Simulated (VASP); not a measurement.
Set up this calculation in VASP 6.6.1, as the native input.

| Property | Result |
| --- | --- |
| Task | single point |
| Functional | r2SCAN |
| Potentials or basis | VASP PAW PBE potentials, release 64 (Co, N, C, S) |
| Cutoff | 520 eV |
| k mesh | 5 × 4 × 3, shifted |
| Occupations | fermi-dirac, width 0.0143 eV |
| Spin | no spin polarisation |
| Dipole correction | no |
| Further INCAR settings | ALGO = Normal; EDIFF = 1e-06; NBANDS = 28 |

The system is CoC2S2N2.

```
CELL_PARAMETERS angstrom
0.01758 3.62532 -0.06163
5.26513 -1.78751 0.06666
1.68743 0.10609 -5.81965
ATOMIC_POSITIONS crystal
Co 0.98964 0.00224 0.99959
N 0.87196 0.72432 0.83179
N 0.13573 0.26580 0.16540
C 0.76331 0.52923 0.77594
C 0.24229 0.47571 0.21590
S 0.62972 0.24680 0.73930
S 0.37055 0.76085 0.25720
```

These files were run (other wordings do the same):

POSCAR

```
CoC2S2N2
1.0
    0.0175790000      3.6253190000     -0.0616260000
    5.2651300000     -1.7875110000      0.0666620000
    1.6874280000      0.1060910000     -5.8196490000
Co N C S
1 2 2 2
Direct
    0.9896430000      0.0022390000      0.9995870000
    0.8719560000      0.7243230000      0.8317900000
    0.1357250000      0.2657970000      0.1654050000
    0.7633130000      0.5292300000      0.7759380000
    0.2422930000      0.4757080000      0.2159010000
    0.6297180000      0.2468030000      0.7393000000
    0.3705480000      0.7608510000      0.2572030000
```

INCAR.step1

```
  PREC = Accurate
  ENCUT = 520
  ISMEAR = -1
  SIGMA = 0.0143
  LREAL = F
  LASPH = T
  NELM = 100
  NBANDS = 28
  GGA = PE
  ALGO = Normal
  EDIFF = 1E-4
  LWAVE = T
  LCHARG = F
```

INCAR.step2

```
  PREC = Accurate
  ENCUT = 520
  EDIFF = 1E-6
  ISMEAR = -1
  SIGMA = 0.0143
  LREAL = F
  LASPH = T
  NELM = 100
  ALGO = Normal
  ISIF = 2
  LWAVE = F
  LCHARG = F
  METAGGA = R2SCAN
  LMIXTAU = T
  NBANDS = 28
  ISTART = 1
```

KPOINTS

```
Automatic mesh
0
Gamma
  5 4 3
  0.5 0 0.5
```

Potentials or basis: VASP PAW PBE potentials, release 64 (Co, N, C, S).

The run is started by

```console
$ cat potpaw_PBE.64/Co/POTCAR potpaw_PBE.64/N/POTCAR potpaw_PBE.64/C/POTCAR potpaw_PBE.64/S/POTCAR > POTCAR
$ cp INCAR.step1 INCAR
$ mpirun -np 1 vasp_std > vasp.out
$ cp INCAR.step2 INCAR
$ mpirun -np 1 vasp_std > vasp.out
```

Results of the run:

| Property | Result |
| --- | --- |
| Pressure | -4.0 GPa |
| Largest force | 6.388 eV/Å |
| Band gap on the k mesh | zero (an odd number of electrons rules out a gap without spin polarisation) |

Caveat: the k points lie up to 0.37 Å⁻¹ apart, too coarse for converged energies and pressures of a metal; the PAW data sets were made with another functional, which shifts forces and pressure a little; the run has no spin polarisation.

Run time: 2.8 min on 1 thread of Intel(R) Xeon(R) 6975P-C (Granite Rapids), with other jobs on the host, peak memory 0.29 GiB.
